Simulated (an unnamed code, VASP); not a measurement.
## Two plane-wave programs on ScTl

```
CELL_PARAMETERS angstrom
0.00000 2.96259 2.96259
2.96259 0.00000 2.96259
2.96259 2.96259 0.00000
ATOMIC_POSITIONS crystal
Tl 0.50000 0.50000 0.50000
Sc 0.00000 0.00000 0.00000
```

Alike in both runs: task single point; functional r2SCAN; k mesh 10 × 10 × 10; occupations fermi-dirac, width 0.0646 eV; no spin polarisation.

|  | VASP | unnamed code |
| --- | --- | --- |
| version | VASP 6.6.1 | unnamed code |
| potentials or method | VASP PAW PBE potentials, release 64 (Tl_d, Sc_sv) | PAW plane waves |
| plane-wave cutoff (eV) | 550 | 500 |
| valence electrons in the cell | 24 | 24 |

```tsv
	VASP	unnamed code	unnamed code less VASP
pressure (GPa)	0.1	-0.1	-0.14
```

VASP's potentials were made for PBE, not for r2SCAN.

Neither program's run includes spin-orbit coupling.
